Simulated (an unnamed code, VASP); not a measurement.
**Bi2Se3, level by level in two programs**

```
Bi Se
1.0
     2.02921    1.17157    9.35048
    -2.02921    1.17157    9.35048
     0.00000   -2.34313    9.35048
Bi Se
2 3
Cartesian
  0.0000 0.0000 16.8084
  0.0000 0.0000 11.2430
  0.0000 0.0000 22.1129
  0.0000 0.0000 5.9385
  0.0000 0.0000 0.0000
```

Single points on this cell with VASP 6.6.1 and the unnamed code. Each row is one pair of runs. Alike in all rows: spin: off; k mesh: 8 × 8 × 8; smearing: fermi-dirac, width 0.05 eV.

```csv
level,"VASP's potentials, cutoff","unnamed code's potentials, cutoff","gap on the k mesh at the Fermi level (eV), VASP","gap on the k mesh at the Fermi level (eV), the unnamed code","least direct gap on the mesh (eV), VASP","least direct gap on the mesh (eV), the unnamed code","pressure (GPa), VASP","pressure (GPa), the unnamed code"
r2SCAN+D3(BJ),"VASP PAW PBE potentials, release 64 (Bi_d, Se), 520 eV","unnamed-code PAW, 500 eV",0.43,0.44,0.43,0.44,5.1,5.1
BLYP,"VASP PAW PBE potentials, release 64 (Bi_d, Se), 520 eV","unnamed-code PAW, 420 eV",0.22,0.22,0.22,0.22,11.9,11.6
LDA,"VASP PAW LDA potentials, release 64 (Bi_d, Se), 520 eV","JTH PAW LDA, 1800 eV",0.04,0.04,0.04,0.04,2.7,2.4
```

Gap on the k mesh at the fermi level (eV): the two programs differ by at most 0.007; least direct gap on the mesh (eV): the two programs differ by at most 0.007; pressure (GPa): the two programs differ by at most 0.32.

VASP's potentials hold 48 valence electrons a cell and the unnamed code's 78 in some rows, so a difference there can come from the potentials and not from the codes.

Spin-orbit coupling is off throughout.

Wall times: BLYP single point in the unnamed code, 7.7 s on 2 threads. Between them, the runs used 1 to 2 threads of various AMD EPYC, Arm Neoverse and Intel Xeon processors. The hosts were shared, and the unnamed code was a development build.
